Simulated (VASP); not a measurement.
# PaTe (R-3m) in VASP: relaxation of shape and atoms at fixed volume with LDA

Aim: the relaxation of shape and atoms at fixed volume of PaTe with LDA.

Everything below comes from runs of VASP 6.6.1. Logs are shortened: lines on timing, memory, paths and dates and some standing lists are left out, and cuts for length are marked.

## 1. The cell of the first run

Symmetry: R-3m, No. 166, trigonal system. Conventional cell: a = 3.973 Å, b = 3.973 Å, c = 11.809 Å, α = 90.00°, β = 90.00°, γ = 120.00°. Within 4.0 Å of Pa (site symmetry -3m) lie 6 Te at 3.02 Å and 6 Pa at 3.97 Å. Within 4.0 Å of Te (site symmetry -3m) lie 6 Pa at 3.02 Å and 6 Te at 3.97 Å.

## 2. Relaxation of shape and atoms at fixed volume, LDA, collinear spin

File INCAR:

```
PREC = Accurate
ENCUT = 500
EDIFF = 1E-7
ISMEAR = 0
SIGMA = 0.05
LREAL = F
LASPH = T
NELM = 200
ALGO = Normal
ISIF = 4
LWAVE = F
LCHARG = F
ISPIN = 2
MAGMOM = 0.05 0
LORBIT = 11
LMAXMIX = 6
IBRION = 2
NSW = 60
EDIFFG = -0.01
GGA_COMPAT = F
NELMIN = 4
```

File KPOINTS:

```
Automatic mesh
0
Gamma
  10 10 10
```

File POSCAR:

```
PaTe
1.0
    1.9865037382      1.1469084680      3.9362572218
   -1.9865037382      1.1469084680      3.9362572218
    0.0000000000     -2.2938169360      3.9362572218
Pa Te
1 1
Direct
    0.5000000000      0.5000000000      0.5000000000
    0.0000000000      0.0000000000      0.0000000000
```

Potentials or basis: VASP PAW LDA potentials, release 64 (Pa, Te).

Started as:

```sh
cat potpaw_LDA.64/Pa/POTCAR potpaw_LDA.64/Te/POTCAR > POTCAR
mpirun -np 1 vasp_std > vasp.out
```

OUTCAR:

```text
PREC = Accurate
   ENCUT = 500
   EDIFF = 1E-7
   ISMEAR = 0
   LREAL = F
   LASPH = T
   NELM = 200
   ISIF = 4
   ISPIN = 2
   LORBIT = 11
   IBRION = 2
   NSW = 60
   EDIFFG = -0.01
   NELMIN = 4

 ion  position               nearest neighbor table
   1  0.500  0.500  0.500-   2 3.02   2 3.02   2 3.02   2 3.02   2 3.02   2 3.02
   2  0.000  0.000  0.000-   1 3.02   1 3.02   1 3.02   1 3.02   1 3.02   1 3.02

  LATTYP: Found a trigonal (rhomboedric) cell.
 ALAT       =     4.5558442743
 COS(alpha) =     0.6197484200

  Lattice vectors:

 A1 = (   1.9865037382,   1.1469084680,   3.9362572218)
 A2 = (  -1.9865037382,   1.1469084680,   3.9362572218)
 A3 = (   0.0000000000,  -2.2938169360,   3.9362572218)

Analysis of symmetry for initial positions (statically):
=====================================================================
 Subroutine PRICEL returns:
 Original cell was already a primitive cell.

 Routine SETGRP: Setting up the symmetry group for a
 trigonal (rhombohedral) supercell.

 Subroutine GETGRP returns: Found 12 space group operations
 (whereof 12 operations were pure point group operations)
 out of a pool of 12 trial point group operations.

The static configuration has the point symmetry D_3d.

Analysis of symmetry for dynamics (positions and initial velocities):
=====================================================================
 Subroutine PRICEL returns:
 Original cell was already a primitive cell.

 Routine SETGRP: Setting up the symmetry group for a
 trigonal (rhombohedral) supercell.

 Subroutine GETGRP returns: Found 12 space group operations
 (whereof 12 operations were pure point group operations)
 out of a pool of 12 trial point group operations.

The dynamic configuration has the point symmetry D_3d.

Analysis of structural, dynamic, and magnetic symmetry:
=====================================================================
 Subroutine PRICEL returns:
 Original cell was already a primitive cell.

 Routine SETGRP: Setting up the symmetry group for a
 trigonal (rhombohedral) supercell.

 Subroutine GETGRP returns: Found 12 space group operations
 (whereof 12 operations were pure point group operations)
 out of a pool of 12 trial point group operations.

The overall configuration has the point symmetry D_3d.

 Subroutine INISYM returns: Found 12 space group operations
 (whereof 12 operations are pure point group operations),
 and found     1 'primitive' translations

----------------------------------------------------------------------------------------

                                     Primitive cell

  volume of cell :      53.8087

  direct lattice vectors                    reciprocal lattice vectors
     1.986503738  1.146908468  3.936257222     0.251698494  0.145318193  0.084682813
    -1.986503738  1.146908468  3.936257222    -0.251698494  0.145318193  0.084682813
     0.000000000 -2.293816936  3.936257222     0.000000000 -0.290636387  0.084682813

  length of vectors
     4.555844274  4.555844274  4.555844274     0.302722130  0.302722130  0.302722130

  position of ions in fractional coordinates (direct lattice)
     0.500000000  0.500000000  0.500000000
     0.000000000  0.000000000  0.000000000

  ion indices of the primitive-cell ions
   primitive index   ion index
                 1           1
                 2           2

----------------------------------------------------------------------------------------

 KPOINTS: Automatic mesh

Automatic generation of k-mesh.
 Grid dimensions read from file:
 generate k-points for:   10   10   10

 Generating k-lattice:

  Cartesian coordinates                     Fractional coordinates (reciprocal lattice)
     0.025169849  0.014531819  0.008468281     0.100000000 -0.000000000  0.000000000
    -0.025169849  0.014531819  0.008468281    -0.000000000  0.100000000  0.000000000
     0.000000000 -0.029063639  0.008468281     0.000000000  0.000000000  0.100000000

  Length of vectors
     0.030272213  0.030272213  0.030272213

  Shift w.r.t. Gamma in fractional coordinates (k-lattice)
     0.000000000  0.000000000  0.000000000

 Subroutine IBZKPT returns following result:
 ===========================================

 Found    116 irreducible k-points:

 Following reciprocal coordinates:
            Coordinates               Weight
  0.000000  0.000000  0.000000      1.000000
  0.100000 -0.000000 -0.000000      6.000000
  0.200000 -0.000000 -0.000000      6.000000
  0.300000 -0.000000  0.000000      6.000000
  0.400000 -0.000000  0.000000      6.000000
  0.500000 -0.000000 -0.000000      3.000000
[... 16 lines left out ...]
  0.300000  0.300000  0.000000      6.000000
  0.400000  0.300000 -0.000000     12.000000
 [... further k-points ...]
   k-points           NKPTS =    116   k-points in BZ     NKDIM =    116   number of bands    NBANDS=     13
   number of dos      NEDOS =    301   number of ions     NIONS =      2
   total plane-waves  NPLWV =  46656
   dimension x,y,z NGX =    36 NGY =   36 NGZ =   36
   dimension x,y,z NGXF=    72 NGYF=   72 NGZF=   72
   ions per type =               1   1
   NGX,Y,Z   is equivalent  to a cutoff of  13.14, 13.14, 13.14 a.u.
   NGXF,Y,Z  is equivalent  to a cutoff of  26.27, 26.27, 26.27 a.u.
 SYSTEM =  unknown system
   PREC   = accura    normal or accurate (medium, high low for compatibility)
   ISTART =      0    job   : 0-new  1-cont  2-samecut
   ICHARG =      2    charge: 1-file 2-atom 10-const
   ISPIN  =      2    spin polarized calculation?
   LNONCOLLINEAR =      F non collinear calculations
   LSORBIT =      F    spin-orbit coupling
   LASPH  =      T    aspherical Exc in radial PAW
   ENCUT  =  500.0 eV  36.75 Ry    6.06 a.u.   8.31  8.31  8.31*2*pi/ulx,y,z
   NELM   =    200;   NELMIN=  4; NELMDL= -5     # of ELM steps
   EDIFF  = 0.1E-06   stopping-criterion for ELM
   LREAL  =      F    real-space projection
   EDIFFG = -.1E-01   stopping-criterion for IOM
   NSW    =     60    number of steps for IOM
   IBRION =      2    ionic relax: 0-MD 1-quasi-New 2-CG
   NFREE  =      1    steps in history (QN), initial steepest desc. (CG)
   ISIF   =      4    stress and relaxation
   ISYM   =      2    0-nonsym 1-usesym 2-fastsym
   POTIM  = 0.5000    time-step for ionic-motion
   TEBEG  =    0.0;   TEEND  =   0.0 temperature during run
   PSTRESS=    0.0 pullay stress
   NELECT =      19.0000    total number of electrons
   NUPDOWN=      -1.0000    fix difference up-down
   EMIN   =  10.00;   EMAX   =-10.00  energy-range for DOS
[... 5 lines left out ...]
     AMIX     =   0.40;   BMIX     =  1.00
     AMIX_MAG =   1.60;   BMIX_MAG =  1.00
  volume/ion in A,a.u.               =      26.90       181.56
  Fermi-wavevector in a.u.,A,eV,Ry     =   1.157111  2.186623 18.216925  1.338906
  Thomas-Fermi vector in A             =   2.293725
   LORBIT       =     11    0 simple, 1 ext, 2 COOP (PROOUT), +10 PAW based schemes
   GGA     = CA    functional components
   LHFCALC =     F    Hartree Fock is set to
   AEXX    =    0.0000 exact exchange contribution
   IVDW    =     0    specifies the selected vdW correction
   LEPSILON=     F    determine dielectric tensor
   LRPA    =     F    only Hartree local field effects (RPA)
 conjugate gradient relaxation of ions
 spin polarized calculation
 Gauss-broadening in eV      SIGMA  =   0.05
  energy-cutoff  :      500.00
  volume of cell :       53.81
 maximum number of plane-waves:      1382
 NGX is ok and might be reduce to    36
   NGX = 17   NGY = 17   NGZ = 17

--------------------------------------- Ionic step        1  -------------------------------------------

 number of electron      19.0000000 magnetization       0.0049175

 Free energy of the ion-electron system (eV)
  ---------------------------------------------------
  ext. energy  EPLUGINS =         0.00000000
  ---------------------------------------------------
  free energy    TOTEN  =       -15.55075397 eV

  energy without entropy =      -15.54449986  energy(sigma->0) =      -15.54762691

------------------------ aborting loop because EDIFF is reached ----------------------------------------

  FORCE on cell =-STRESS in cart. coord.  units (eV):
  Direction    XX          YY          ZZ          XY          YZ          ZX
  --------------------------------------------------------------------------------------
  -------------------------------------------------------------------------------------
  Total        0.0411967      0.0411967      0.1855277      0.0000000     -0.0000000      0.0000000
  in kB        1.2266498      1.2266498      5.5241634      0.0000000     -0.0000000      0.0000000
  external PRESSURE =       2.6591543 kB  Pullay stress =       0.0000000 kB
[... 131 lines left out ...]
--------------------------------------- Ionic step        5  -------------------------------------------

 number of electron      19.0000000 magnetization       0.0001408

 number of electron      19.0000000 magnetization      -0.0000262

 Free energy of the ion-electron system (eV)
  ---------------------------------------------------
  ext. energy  EPLUGINS =         0.00000000
  ---------------------------------------------------
  free energy    TOTEN  =       -15.55204762 eV

  energy without entropy =      -15.54631812  energy(sigma->0) =      -15.54918287

 E-fermi :  10.8519     XC(G=0): -11.1301

 val. band max:       10.8517199759   @ k =  -0.3000   0.3000   0.0000
 cond. band min:      10.8528313521   @ k =  -0.3000   0.3000   0.1000
 fundamental gap:      0.0011113762
 Fermi energy:        10.8519105407

 spin component 1

 k-point     1 :       0.0000    0.0000    0.0000
  band No.  band energies     occupation
      1     -31.3727      1.00000
      2      -8.1687      1.00000
      3      -7.7183      1.00000
      4      -7.7183      1.00000
      5      -2.4922      1.00000
      6       7.6773      1.00000
      7       8.4930      1.00000
      8       8.4930      1.00000
      9       8.9331      1.00000
     10      10.7386      0.99932
     11      10.9497      0.00285
     12      10.9497      0.00285
     13      11.6234      0.00000
[... 353 lines left out ...]
 k-point    24 :       0.4000    0.3000   -0.0000
  band No.  band energies     occupation
      1     -31.3372      1.00000
      2      -8.4260      1.00000
      3      -8.2044      1.00000
      4      -7.9401      1.00000
      5      -1.4256      1.00000
      6       5.9892      1.00000
      7       7.3299      1.00000
      8       7.7770      1.00000
      9       8.9699      1.00000
     10      10.9692      0.00046
     11      11.1259      0.00000
     12      11.3481      0.00000
     13      11.5099      0.00000

 [... further k-points ...]

 spin component 2

 k-point     1 :       0.0000    0.0000    0.0000
  band No.  band energies     occupation
      1     -31.3727      1.00000
      2      -8.1687      1.00000
      3      -7.7183      1.00000
      4      -7.7183      1.00000
      5      -2.4922      1.00000
      6       7.6773      1.00000
      7       8.4930      1.00000
      8       8.4930      1.00000
      9       8.9331      1.00000
     10      10.7387      0.99932
     11      10.9497      0.00284
     12      10.9497      0.00284
     13      11.6234      0.00000
[... 397 lines left out ...]
  FREE ENERGIE OF THE ION-ELECTRON SYSTEM (eV)
  ---------------------------------------------------
  free  energy   TOTEN  =       -15.5520476201 eV

  energy  without entropy=      -15.5463181170  energy(sigma->0) =      -15.54918287

 reached required accuracy - stopping structural energy minimisation

 total charge

# of ion       s       p       d       f       tot
--------------------------------------------------
    1        2.132   5.851   1.199   1.499  10.681
    2        1.349   2.151   0.094   0.000   3.594
--------------------------------------------------
tot          3.481   8.001   1.293   1.499  14.275

 magnetization (x)

# of ion       s       p       d       f       tot
--------------------------------------------------
    1        0.000   0.000   0.000   0.000   0.000
    2       -0.000  -0.000   0.000   0.000  -0.000
--------------------------------------------------
tot          0.000   0.000   0.000   0.000   0.000
```

Wall time 11 min (1 thread of Intel Xeon 8259CL, shared host); peak memory 0.32 GiB.

What came out:

```yaml
Free_energy: -15.5520 eV
Energy_gained_by_relaxing: 0.6 meV/atom
Ionic_steps: 5
Pressure_after_relaxing: -0.1 GPa
Net_moment: 0.00 μB per cell
Valence_electrons_inside_the_program's_atomic_spheres: Pa 10.68; Te 3.59
```

Step by step:
```
step  energy change (eV)  largest force (eV/Å)  pressure (GPa)  volume (Å³)
   1              0.0000                0.0000            0.27        53.81
   2             -0.0003                0.0000            0.23        53.81
   3             -0.0010                0.0000            0.07        53.81
   4             -0.0011                0.0000           -0.25        53.81
   5             -0.0013                0.0000           -0.10        53.81
```

Final structure:
```cif
data_structure
_symmetry_space_group_name_H-M 'P 1'
_symmetry_Int_Tables_number 1
_cell_length_a 4.6052
_cell_length_b 4.6052
_cell_length_c 4.6052
_cell_angle_alpha 50.639
_cell_angle_beta 50.639
_cell_angle_gamma 50.639
_cell_volume 53.81
loop_
_atom_site_label
_atom_site_type_symbol
_atom_site_fract_x
_atom_site_fract_y
_atom_site_fract_z
_atom_site_occupancy
Pa1 Pa 0.50000 0.50000 0.50000 1
Te1 Te 0.00000 0.00000 0.00000 1
```

Levels at points of the mesh, in eV from the Fermi level:
Spin up:
```csv
k point,band 6,band 7,band 8,band 9,band 10,band 11,band 12,band 13
"(0.00, 0.00, 0.00)",-3.17,-2.36,-2.36,-1.92,-0.11,0.10,0.10,0.77
"(0.50, 0.00, 0.00)",-6.57,-5.34,-4.06,-0.30,0.17,0.23,0.34,0.63
"(0.50, 0.50, 0.00)",-4.05,-2.91,-2.61,-2.52,0.25,0.26,0.65,0.67
"(0.50, 0.50, 0.50)",-6.48,-3.44,-3.44,-0.45,0.23,0.23,0.49,0.49
```
Spin down:
```
           k point  band 7  band 8  band 9  band 10  band 11  band 12
(0.00, 0.00, 0.00)   -2.36   -2.36   -1.92    -0.11     0.10     0.10
(0.50, 0.00, 0.00)   -5.34   -4.06   -0.30     0.17     0.23     0.34
(0.50, 0.50, 0.00)   -2.91   -2.61   -2.52     0.25     0.26     0.65
(0.50, 0.50, 0.50)   -3.44   -3.44   -0.45     0.23     0.23     0.48
```

Caveat: spin-orbit coupling is left out, which moves the levels of the heavy elements.
